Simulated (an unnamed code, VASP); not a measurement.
# TaF3: VASP beside the unnamed code

The input INCAR:

```
SYSTEM = TaF3
PREC = Accurate
ENCUT = 600
EDIFF = 1E-6
ISMEAR = -1
SIGMA = 0.15
LREAL = .False.
LASPH = .True.
NELM = 120
ALGO = Normal
ISIF = 2
LWAVE = .False.
LCHARG = .True.
GGA = CA
LELF = .True.
LVHAR = .True.
NBANDS = 24
GGA_COMPAT = .False.
```

KPOINTS

```
regular mesh
0
Gamma
  8 8 8
  0 0 0
```

POSCAR

```
TaF3
1.0
    4.1110907200      0.0000000000      0.0000000000
    0.0000000000      4.1110907200      0.0000000000
    0.0000000000      0.0000000000      4.1666460000
Ta F
1 3
Direct
    0.0000000000      0.0000000000      0.0000000000
    0.0000000000      0.5000000000      0.0000000000
    0.5000000000      0.0000000000      0.0000000000
    0.0000000000      0.0000000000      0.5000000000
```

Input for the unnamed code:

```yaml
crystal:
  lattice:
    - [4.11109072, 0.0, 0.0]
    - [0.0, 4.11109072, 0.0]
    - [0.0, 0.0, 4.166646]
  atoms:
    - { symbol: Ta, position: [0.0, 0.0, 0.0] }
    - { symbol: F, position: [0.0, 0.5, 0.0] }
    - { symbol: F, position: [0.5, 0.0, 0.0] }
    - { symbol: F, position: [0.0, 0.0, 0.5] }
basis:
  ecutwfc: 489.804952427784
kpoints:
  mp_grid:
    grid: [8, 8, 8]
hamiltonian:
  xc: lda
scf:
  occupations:
    method: fermi_dirac
    width: 0.15
output:
  stress: true
```

Alike in both runs: task single point; functional LDA; k mesh 8 × 8 × 8; occupations fermi-dirac, width 0.15 eV; no spin polarisation.

|  | VASP | unnamed code |
| --- | --- | --- |
| version | VASP 6.6.1 | unnamed code |
| potentials or method | VASP PAW LDA potentials, release 64 (Ta_pv, F), cutoff 600 eV | plane waves, PAW |
| valence electrons in the cell | 32 | 34 |

|  | VASP | unnamed code | unnamed code less VASP |
| --- | --- | --- | --- |
| pressure (GPa) | -7.1 | -7.2 | -0.16 |
| traceless stress, the component that is largest in VASP (GPa) | -1.92 | -1.88 | +0.034 |

LDA's correlation is that of Perdew and Zunger in VASP and of Perdew and Wang (1992) in the unnamed code. VASP's potentials hold 32 valence electrons a cell and the unnamed code's 34, so a difference there can come from the potentials and not from the codes.

Spin-orbit coupling is off throughout.
